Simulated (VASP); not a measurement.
# CdPtC6N6 (Fm-3m) in VASP: single point with PBE

Aim: the single point of CdPtC6N6 with PBE.

Program: VASP 6.6.1. These are calculated values, not measurements. Logs are shortened: lines on timing, memory, paths and dates and some standing lists are left out, and cuts for length are marked.

## Step 1: The cell of the first run

The structure is cubic, space group Fm-3m (No. 225). The conventional cell has a = 10.942 Å, b = 10.942 Å, c = 10.942 Å, α = 90.00°, β = 90.00°, γ = 90.00°. Cd (site symmetry m-3m) has 6 N at 2.31 Å within 3.1 Å. Pt (site symmetry m-3m) has 6 C at 2.01 Å within 2.7 Å. Within 1.6 Å of C (site symmetry 4mm) lie 1 N at 1.16 Å. Within 1.6 Å of N (site symmetry 4mm) lie 1 C at 1.16 Å.

## Step 2: Single point, PBE

INCAR

```
ALGO     = Normal         # electronic algorithm
EDIFF    = 1E-6           # SCF threshold, eV
ENCUT    = 520            # plane-wave cutoff, eV
GGA      = PE             # functional
ISIF     = 2              # what is computed and relaxed
ISMEAR   = -1             # smearing method
LASPH    = T              # aspherical terms in the spheres
LCHARG   = F              # write CHGCAR
LREAL    = F              # projectors in reciprocal space
LWAVE    = F              # write WAVECAR
NBANDS   = 51             # bands
NELM     = 80             # most SCF steps
PREC     = Accurate       # precision mode
SIGMA    = 0.05           # smearing width, eV
```

KPOINTS

```
k-points
0
Gamma
  5 5 5
```

POSCAR

```
CdPtC6N6
1.0
    0.0000000000      5.4710500000      5.4710500000
    5.4710500000      0.0000000000      5.4710500000
    5.4710500000      5.4710500000      0.0000000000
Cd Pt C N
1 1 6 6
Direct
    0.5000000000      0.5000000000      0.5000000000
    0.0000000000      0.0000000000      0.0000000000
    0.8166919362      0.1833080638      0.1833080638
    0.1833080638      0.8166919362      0.1833080638
    0.1833080638      0.8166919362      0.8166919362
    0.8166919362      0.1833080638      0.8166919362
    0.1833080638      0.1833080638      0.8166919362
    0.8166919362      0.8166919362      0.1833080638
    0.7109325835      0.2890674165      0.2890674165
    0.2890674165      0.7109325835      0.2890674165
    0.2890674165      0.7109325835      0.7109325835
    0.7109325835      0.2890674165      0.7109325835
    0.2890674165      0.2890674165      0.7109325835
    0.7109325835      0.7109325835      0.2890674165
```

Potentials or basis: VASP PAW PBE potentials, release 64 (Cd, Pt, C, N).

Command:

```console
> cat potpaw_PBE.64/Cd/POTCAR potpaw_PBE.64/Pt/POTCAR potpaw_PBE.64/C/POTCAR potpaw_PBE.64/N/POTCAR > POTCAR
> mpirun -np 1 vasp_std > vasp.out
```

OUTCAR:

```text
EDIFF = 1E-6
   ENCUT = 520
   GGA = PE
   ISIF = 2
   ISMEAR = -1
   LASPH = T
   LREAL = F
   NELM = 80
   PREC = Accurate

 ion  position               nearest neighbor table
   1  0.500  0.500  0.500-   9 2.31  10 2.31  11 2.31  12 2.31  13 2.31  14 2.31
   2  0.000  0.000  0.000-   3 2.01   4 2.01   5 2.01   6 2.01   7 2.01   8 2.01
   3  0.817  0.183  0.183-   9 1.16   2 2.01
   4  0.183  0.817  0.183-  10 1.16   2 2.01
   5  0.183  0.817  0.817-  11 1.16   2 2.01
   6  0.817  0.183  0.817-  12 1.16   2 2.01
   7  0.183  0.183  0.817-  13 1.16   2 2.01
   8  0.817  0.817  0.183-  14 1.16   2 2.01
   9  0.711  0.289  0.289-   3 1.16   1 2.31
  10  0.289  0.711  0.289-   4 1.16   1 2.31
  11  0.289  0.711  0.711-   5 1.16   1 2.31
  12  0.711  0.289  0.711-   6 1.16   1 2.31
  13  0.289  0.289  0.711-   7 1.16   1 2.31
  14  0.711  0.711  0.289-   8 1.16   1 2.31

  LATTYP: Found a face centered cubic cell.
 ALAT       =    10.9421000000

  Lattice vectors:

 A1 = (   0.0000000000,   5.4710500000,   5.4710500000)
 A2 = (   5.4710500000,   0.0000000000,   5.4710500000)
 A3 = (   5.4710500000,   5.4710500000,   0.0000000000)

Analysis of symmetry for initial positions (statically):
=====================================================================
 Subroutine PRICEL returns:
 Original cell was already a primitive cell.

 Routine SETGRP: Setting up the symmetry group for a
 face centered cubic supercell.

 Subroutine GETGRP returns: Found 48 space group operations
 (whereof 48 operations were pure point group operations)
 out of a pool of 48 trial point group operations.

The static configuration has the point symmetry O_h .

Analysis of symmetry for dynamics (positions and initial velocities):
=====================================================================
 Subroutine PRICEL returns:
 Original cell was already a primitive cell.

 Routine SETGRP: Setting up the symmetry group for a
 face centered cubic supercell.

 Subroutine GETGRP returns: Found 48 space group operations
 (whereof 48 operations were pure point group operations)
 out of a pool of 48 trial point group operations.

The dynamic configuration has the point symmetry O_h .

 Subroutine INISYM returns: Found 48 space group operations
[... 115 lines left out ...]
   TEBEG  =    0.0;   TEEND  =   0.0 temperature during run
   PSTRESS=    0.0 pullay stress
   NELECT =      76.0000    total number of electrons
   NUPDOWN=      -1.0000    fix difference up-down
   EMIN   =  10.00;   EMAX   =-10.00  energy-range for DOS
   EFERMI =   0.00;   METHOD = LEGACY
   ISMEAR =    -1;   SIGMA  =   0.05  broadening in eV -4-tet -1-fermi 0-gaus
   EFERMI_NEDOS =   21; number of points for ismear=-14 and -15
   IALGO  =     38    algorithm
   IMIX   =      4    mixing-type and parameters
     AMIX     =   0.40;   BMIX     =  1.00
     AMIX_MAG =   1.60;   BMIX_MAG =  1.00
  volume/ion in A,a.u.               =      23.39       157.87
  Fermi-wavevector in a.u.,A,eV,Ry     =   1.006002  1.901067 13.769630  1.012039
  Thomas-Fermi vector in A             =   2.138717
   LORBIT       =      0    0 simple, 1 ext, 2 COOP (PROOUT), +10 PAW based schemes
   GGA     = PE    functional components
   LHFCALC =     F    Hartree Fock is set to
   AEXX    =    0.0000 exact exchange contribution
   IVDW    =     0    specifies the selected vdW correction
   LEPSILON=     F    determine dielectric tensor
   LRPA    =     F    only Hartree local field effects (RPA)
 non-spin polarized calculation
  energy-cutoff  :      520.00
  volume of cell :      327.52
 maximum number of plane-waves:      8864
 NGX is ok and might be reduce to    60
   NGX = 29   NGY = 29   NGZ = 29

 number of electron      76.0000009 magnetization

 Free energy of the ion-electron system (eV)
  ---------------------------------------------------
  ext. energy  EPLUGINS =         0.00000000
  ---------------------------------------------------
  free energy    TOTEN  =      -107.46122967 eV

  energy without entropy =     -107.46122967  energy(sigma->0) =     -107.46122967

 E-fermi :  -2.9142     XC(G=0):  -6.4556

 val. band max:       -4.1166768809   @ k =  -0.4000   0.2000   0.0000
 cond. band min:       1.2188474195   @ k =   0.4000   0.4000   0.0000
 fundamental gap:      5.3355243004
 Fermi energy:        -2.9142497925

 k-point     1 :       0.0000    0.0000    0.0000
  band No.  band energies     occupation
      1     -19.4627      2.00000
      2     -19.2999      2.00000
      3     -19.2999      2.00000
      4     -19.2999      2.00000
      5     -19.2732      2.00000
      6     -19.2732      2.00000
[... 519 lines left out ...]
     49       3.3586      0.00000
     50       3.9539      0.00000
 [bands above 50 left out]

------------------------ aborting loop because EDIFF is reached ----------------------------------------

  FORCE on cell =-STRESS in cart. coord.  units (eV):
  Direction    XX          YY          ZZ          XY          YZ          ZX
  --------------------------------------------------------------------------------------
  -------------------------------------------------------------------------------------
  Total        3.9777879      3.9777879      3.9777879     -0.0000000      0.0000000      0.0000000
  in kB       19.4585360     19.4585360     19.4585360     -0.0000000      0.0000000      0.0000000
  external PRESSURE =      19.4585360 kB  Pullay stress =       0.0000000 kB

 VOLUME and BASIS-vectors are now :
 -----------------------------------------------------------------------------
  energy-cutoff  :      520.00
  volume of cell :      327.52
      direct lattice vectors                 reciprocal lattice vectors
     0.000000000  5.471050000  5.471050000    -0.091390135  0.091390135  0.091390135
     5.471050000  0.000000000  5.471050000     0.091390135 -0.091390135  0.091390135
     5.471050000  5.471050000  0.000000000     0.091390135  0.091390135 -0.091390135

 POSITION                                       TOTAL-FORCE (eV/Angst)
 -----------------------------------------------------------------------------------
      5.47105      5.47105      5.47105        -0.000000      0.000000      0.000000
      0.00000      0.00000      0.00000        -0.000000      0.000000      0.000000
      2.00578      5.47105      5.47105        -0.484954      0.000000      0.000000
      5.47105      2.00578      5.47105        -0.000000     -0.484954      0.000000
      8.93632      5.47105      5.47105         0.484954      0.000000      0.000000
      5.47105      8.93632      5.47105        -0.000000      0.484954      0.000000
      5.47105      5.47105      2.00578        -0.000000      0.000000     -0.484954
      5.47105      5.47105      8.93632        -0.000000      0.000000      0.484954
      3.16300      5.47105      5.47105         0.409385      0.000000      0.000000
      5.47105      3.16300      5.47105        -0.000000      0.409385      0.000000
      7.77910      5.47105      5.47105        -0.409385      0.000000      0.000000
      5.47105      7.77910      5.47105        -0.000000     -0.409385      0.000000
      5.47105      5.47105      3.16300        -0.000000      0.000000      0.409385
      5.47105      5.47105      7.77910        -0.000000      0.000000     -0.409385
 -----------------------------------------------------------------------------------
    total drift:                               -0.000000      0.000000      0.000000

  FREE ENERGIE OF THE ION-ELECTRON SYSTEM (eV)
  ---------------------------------------------------
  free  energy   TOTEN  =      -107.4612296710 eV

  energy  without entropy=     -107.4612296710  energy(sigma->0) =     -107.46122967
```

Wall time 6 min (1 thread of Intel Xeon 8481C, shared host); peak memory 0.59 GiB.

Results:

| Item | Value |
| --- | --- |
| Free energy | -107.4612 eV |
| Pressure | 1.9 GPa |
| Largest force | 0.485 eV/Å |
| Band gap on the k mesh | 5.34 eV (least direct gap 5.48 eV) |

Forces on the atoms (eV/Å):
```
Cd   0.000  0.000  0.000
Pt   0.000  0.000  0.000
C   -0.485  0.000  0.000
C    0.000 -0.485  0.000
C    0.485  0.000  0.000
C    0.000  0.485  0.000
C    0.000  0.000 -0.485
C    0.000  0.000  0.485
N    0.409  0.000  0.000
N    0.000  0.409  0.000
N   -0.409  0.000  0.000
N    0.000 -0.409  0.000
N    0.000  0.000  0.409
N    0.000  0.000 -0.409
```

Caveat: spin-orbit coupling is left out, which moves the levels of the heavy elements; an odd mesh through Γ misses points on the zone boundary, where band edges can lie.
